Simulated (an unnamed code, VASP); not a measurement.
One calculation of Ta3N4, two programs

```
Ta N
1.0
     4.68975   -0.00016   -0.00029
    -0.00015    4.68976    0.00040
    -0.00028    0.00041    4.68980
Ta N
3 4
Direct
  0.00005 0.99998 0.50004
  0.49994 0.99997 0.99997
  0.00005 0.50001 0.99997
  0.75813 0.24184 0.24185
  0.24188 0.75810 0.24194
  0.24189 0.24196 0.75809
  0.75806 0.75813 0.75813
```

Change from the starting cell: cell x1, atoms moved at random (sigma 0.15 Å) and cell strained at random (1.5 %), then relaxed without symmetry.

Alike in both runs: functional PBE; k mesh 6 × 6 × 6; occupations gaussian, width 0.2 eV; no spin polarisation.

The unnamed code relaxed the structure, and its values are those at the end. VASP's run is a single point on that final structure, the one shown.

|  | VASP | unnamed code |
| --- | --- | --- |
| version | VASP 6.6.1 | unnamed code |
| potentials or method | VASP PAW PBE potentials, release 64 (Ta_pv, N), cutoff 520 eV | scalar-relativistic, plane waves, PAW |
| valence electrons in the cell | 53 | 59 |

|  | VASP | unnamed code | unnamed code less VASP |
| --- | --- | --- | --- |
| gap on the k mesh at the Fermi level (eV) | none | none | - |
| pressure (GPa) | 0.6 | 0.0 | -0.59 |
| rms of the force components (eV/Å) | 0.018 | 0.001 | -0.0169 |

A gap of «none» marks a metal or a gap that the smearing closes. VASP's potentials hold 53 valence electrons a cell and the unnamed code's 59, so a difference there can come from the potentials and not from the codes.

Spin-orbit coupling is off throughout.

How long it took:

|  | unnamed code | VASP |
| --- | --- | --- |
| wall time | 158 s | not given |
| run on | 1 thread | 1 core |
| processor | Intel Xeon 6975P-C (Granite Rapids) | Intel Xeon Platinum 8488C (Sapphire Rapids) |
| launch command | `dft run input.yaml --threads 1 --pin off --max-ram 2048MiB --backend cpu --events-out ev --progress --plain --runs-dir out` | `mpirun -np 1 vasp_std > vasp.out` |

Each run was timed once on a shared host, so it is rough. The unnamed code's time covers its whole relaxation, of 8 steps. The unnamed code was a development build. These times show the scale of the cost.
